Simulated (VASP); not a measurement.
# Al (Fm-3m) in VASP: single point with HSE06

Aim: the single point of Al with HSE06.

All numbers are computed with VASP 6.6.1; they aren't measurements. Logs are shortened: lines on timing, memory, paths and dates and some standing lists are left out, and cuts for length are marked.

## 1. The cell of the first run

The structure is cubic, space group Fm-3m (No. 225). Conventional cell: a = 4.050 Å, b = 4.050 Å, c = 4.050 Å, α = 90.00°, β = 90.00°, γ = 90.00°. Al (site symmetry m-3m) has 12 Al at 2.86 Å within 3.8 Å.

## 2. Single point, HSE06

Contents of POSCAR:

```
Al
1.0
    0.0000000000      2.0248050000      2.0248050000
    2.0248050000      0.0000000000      2.0248050000
    2.0248050000      2.0248050000      0.0000000000
Al
1
Direct
    0.0000000000      0.0000000000      0.0000000000
```

Contents of INCAR.step1:

```
PREC = Accurate ; ENCUT = 520
EDIFF = 1E-5 ; ISMEAR = 0
SIGMA = 0.05 ; LREAL = False
LASPH = True ; NELM = 100
ALGO = Normal ; ISIF = 2
LWAVE = True ; NBANDS = 8
GGA = PE ; KPAR = 2
```

Contents of INCAR.step2:

```
PREC = Accurate ; ENCUT = 520
EDIFF = 1E-6 ; ISMEAR = 0
SIGMA = 0.05 ; LREAL = False
LASPH = True ; NELM = 100
ALGO = Normal ; ISIF = 2
LWAVE = False ; LCHARG = True
GGA = PE ; LHFCALC = True
HFSCREEN = 0.2079 ; PRECFOCK = Normal
LVHAR = True ; NBANDS = 8
ISTART = 1 ; KPAR = 2
```

Contents of KPOINTS:

```
regular mesh
0
Gamma
  14 14 14
```

Potentials or basis: VASP PAW PBE potentials, release 64 (Al).

Run with:

```sh
$ cat potpaw_PBE.64/Al/POTCAR > POTCAR
$ cp INCAR.step1 INCAR
$ mpirun -np 2 vasp_std > vasp.out
$ cp INCAR.step2 INCAR
$ mpirun -np 2 vasp_std > vasp.out
```

OUTCAR:

```text
PREC = Accurate
   ENCUT = 520
   EDIFF = 1E-6
   ISMEAR = 0
   LREAL = False
   LASPH = True
   NELM = 100
   ISIF = 2
   GGA = PE
   LHFCALC = True
   HFSCREEN = 0.2079
   PRECFOCK = Normal
   ISTART = 1

 ion  position               nearest neighbor table
   1  0.000  0.000  0.000-

  LATTYP: Found a face centered cubic cell.
 ALAT       =     4.0496100000

  Lattice vectors:

 A1 = (   0.0000000000,   2.0248050000,   2.0248050000)
 A2 = (   2.0248050000,   0.0000000000,   2.0248050000)
 A3 = (   2.0248050000,   2.0248050000,   0.0000000000)

Analysis of symmetry for initial positions (statically):
=====================================================================
 Subroutine PRICEL returns:
 Original cell was already a primitive cell.

 Routine SETGRP: Setting up the symmetry group for a
 face centered cubic supercell.

 Subroutine GETGRP returns: Found 48 space group operations
 (whereof 48 operations were pure point group operations)
 out of a pool of 48 trial point group operations.

The static configuration has the point symmetry O_h .

Analysis of symmetry for dynamics (positions and initial velocities):
=====================================================================
 Subroutine PRICEL returns:
 Original cell was already a primitive cell.

 Routine SETGRP: Setting up the symmetry group for a
 face centered cubic supercell.

 Subroutine GETGRP returns: Found 48 space group operations
 (whereof 48 operations were pure point group operations)
 out of a pool of 48 trial point group operations.

The dynamic configuration has the point symmetry O_h .

 Subroutine INISYM returns: Found 48 space group operations
 (whereof 48 operations are pure point group operations),
 and found     1 'primitive' translations

----------------------------------------------------------------------------------------

                                     Primitive cell

  volume of cell :      16.6027

  direct lattice vectors                    reciprocal lattice vectors
     0.000000000  2.024805000  2.024805000    -0.246937359  0.246937359  0.246937359
     2.024805000  0.000000000  2.024805000     0.246937359 -0.246937359  0.246937359
     2.024805000  2.024805000  0.000000000     0.246937359  0.246937359 -0.246937359

  length of vectors
[... 88 lines left out ...]
   POTIM  = 0.5000    time-step for ionic-motion
   TEBEG  =    0.0;   TEEND  =   0.0 temperature during run
   PSTRESS=    0.0 pullay stress
   NELECT =       3.0000    total number of electrons
   NUPDOWN=      -1.0000    fix difference up-down
   EMIN   =  10.00;   EMAX   =-10.00  energy-range for DOS
   EFERMI =   0.00;   METHOD = LEGACY
   ISMEAR =     0;   SIGMA  =   0.05  broadening in eV -4-tet -1-fermi 0-gaus
   EFERMI_NEDOS =   21; number of points for ismear=-14 and -15
   IALGO  =     38    algorithm
   IMIX   =      1    mixing-type and parameters
     AMIX     =   0.40;   BMIX     =  1.00
     AMIX_MAG =   1.60;   BMIX_MAG =  1.00
  volume/ion in A,a.u.               =      16.60       112.04
  Fermi-wavevector in a.u.,A,eV,Ry     =   0.925526  1.748991 11.654733  0.856599
  Thomas-Fermi vector in A             =   2.051390
   LORBIT       =      0    0 simple, 1 ext, 2 COOP (PROOUT), +10 PAW based schemes
   GGA     = PE    functional components
   LHFCALC =     T    Hartree Fock is set to
   PRECFOCK=normal    Normal, Fast or Accurate (Low or Medium for compatibility)
   ENCUT4O =  -1.0   cutoff for four orbital integrals eV
   NKREDX  =     1    reduce k-point grid by
   NKREDY  =     1    reduce k-point grid by
   NKREDZ  =     1    reduce k-point grid by
   AEXX    =    0.2500 exact exchange contribution
   HFSCREEN=    0.2079 screening length (either q_TF or 0.3 A-1)
   HFSCREENC=   0.2079 screening length for correlation (either q_TF or 0.3 A-1)
   ENCUTFOCK=  -1.0 apply spherical cutoff to Coloumb kernel
   IVDW    =     0    specifies the selected vdW correction
   LEPSILON=     F    determine dielectric tensor
   LRPA    =     F    only Hartree local field effects (RPA)
 non-spin polarized calculation
 Gauss-broadening in eV      SIGMA  =   0.05
  energy-cutoff  :      520.00
  volume of cell :       16.60
 maximum number of plane-waves:       459
 NGX is ok and might be reduce to    24

 number of electron       3.0000000 magnetization

 Free energy of the ion-electron system (eV)
  ---------------------------------------------------
  ext. energy  EPLUGINS =         0.00000000
  ---------------------------------------------------
  free energy    TOTEN  =        -4.09335568 eV

  energy without entropy =       -4.09289046  energy(sigma->0) =       -4.09312307

 E-fermi :   7.9197     XC(G=0):  -8.3954

 val. band max:        7.9115190962   @ k =  -0.2857   0.5000   0.2143
 cond. band min:       7.9607412023   @ k =   0.5000   0.2857   0.0000
 fundamental gap:      0.0492221061
 Fermi energy:         7.9196671006

 k-point     1 :       0.0000    0.0000    0.0000
  band No.  band energies     occupation
      1      -4.7207      2.00000
      2      21.5935      0.00000
      3      21.5935      0.00000
      4      21.5935      0.00000
      5      23.0629      0.00000
      6      23.0629      0.00000
      7      23.0629      0.00000
      8      25.3179      0.00000
[... 243 lines left out ...]
 k-point    24 :       0.2857    0.1429    0.0000
  band No.  band energies     occupation
      1      -2.4574      2.00000
      2      12.7169      0.00000
      3      17.1670      0.00000
      4      18.7429      0.00000
      5      19.2142      0.00000
      6      23.2159      0.00000
      7      27.3166      0.00000
      8      27.8567      0.00000

 [... further k-points ...]

------------------------ aborting loop because EDIFF is reached ----------------------------------------

  FORCE on cell =-STRESS in cart. coord.  units (eV):
  Direction    XX          YY          ZZ          XY          YZ          ZX
  --------------------------------------------------------------------------------------
  -------------------------------------------------------------------------------------
  Total       -0.1841329     -0.1841329     -0.1841329     -0.0000000      0.0000000      0.0000000
  in kB      -17.7689763    -17.7689763    -17.7689763     -0.0000000      0.0000000      0.0000000
  external PRESSURE =     -17.7689763 kB  Pullay stress =       0.0000000 kB

 VOLUME and BASIS-vectors are now :
 -----------------------------------------------------------------------------
  energy-cutoff  :      520.00
  volume of cell :       16.60
      direct lattice vectors                 reciprocal lattice vectors
     0.000000000  2.024805000  2.024805000    -0.246937359  0.246937359  0.246937359
     2.024805000  0.000000000  2.024805000     0.246937359 -0.246937359  0.246937359
     2.024805000  2.024805000  0.000000000     0.246937359  0.246937359 -0.246937359

 POSITION                                       TOTAL-FORCE (eV/Angst)
 -----------------------------------------------------------------------------------
      0.00000      0.00000      0.00000         0.000000      0.000000      0.000000
 -----------------------------------------------------------------------------------
    total drift:                                0.000010      0.000012      0.000012

  FREE ENERGIE OF THE ION-ELECTRON SYSTEM (eV)
  ---------------------------------------------------
  free  energy   TOTEN  =        -4.0933556826 eV

  energy  without entropy=       -4.0928904597  energy(sigma->0) =       -4.09312307
```

OUTCAR.step1:

```text
PREC = Accurate
   ENCUT = 520
   EDIFF = 1E-5
   ISMEAR = 0
   LREAL = False
   LASPH = True
[... 481 lines left out ...]
 POSITION                                       TOTAL-FORCE (eV/Angst)
 -----------------------------------------------------------------------------------
      0.00000      0.00000      0.00000         0.000000      0.000000     -0.000000
 -----------------------------------------------------------------------------------
    total drift:                                0.000000     -0.000000     -0.000000

  FREE ENERGIE OF THE ION-ELECTRON SYSTEM (eV)
  ---------------------------------------------------
  free  energy   TOTEN  =        -3.7381664953 eV

  energy  without entropy=       -3.7376851092  energy(sigma->0) =       -3.73792580
```

OSZICAR.step1:

```text
N       E                     dE             d eps       ncg     rms          rms(c)
DAV:   1    -0.243173538866E+01   -0.24317E+01   -0.85405E+02  1680   0.201E+02
DAV:   2    -0.375401675230E+01   -0.13223E+01   -0.12479E+01  2344   0.183E+01
DAV:   3    -0.376100470881E+01   -0.69880E-02   -0.69868E-02  2160   0.141E+00
DAV:   4    -0.376101804849E+01   -0.13340E-04   -0.13341E-04  2512   0.565E-02
DAV:   5    -0.376101808238E+01   -0.33893E-07   -0.32750E-07  2248   0.185E-03    0.130E+00
DAV:   6    -0.374780228778E+01    0.13216E-01   -0.17516E-03  2176   0.198E-01    0.754E-01
DAV:   7    -0.373817223702E+01    0.96301E-02   -0.52351E-03  2144   0.322E-01    0.147E-01
DAV:   8    -0.373816649531E+01    0.57417E-05   -0.13888E-05  2376   0.267E-02
   1 F= -.37381665E+01 E0= -.37379258E+01  d E =-.481386E-03
```

It took 36 min on 2 MPI ranks of Intel Xeon Platinum 8259CL at 2.50GHz (Skylake/Cascade Lake), shared host; peak memory 0.3 GiB.

What came out:

| Property | Result |
| --- | --- |
| Free energy | -4.0934 eV |
| Pressure | -1.8 GPa |
| Band gap on the k mesh | zero (an odd number of electrons rules out a gap without spin polarisation) |

Levels at points of the mesh, in eV from the Fermi level:
```
           k point  band 1  band 2  band 3  band 4  band 5  band 6
(0.00, 0.00, 0.00)  -12.64   13.67   13.67   13.67   15.14   15.14
(0.50, 0.00, 0.00)   -5.23   -4.98   12.36   12.36   12.44   12.44
(0.50, 0.50, 0.00)   -3.38   -1.70    5.84    6.21    6.21    9.87
```

Caveat: the PAW data sets were made with another functional, which shifts forces and pressure a little.

The gap in the log of VASP goes by the Fermi energy; the results here count the filled bands.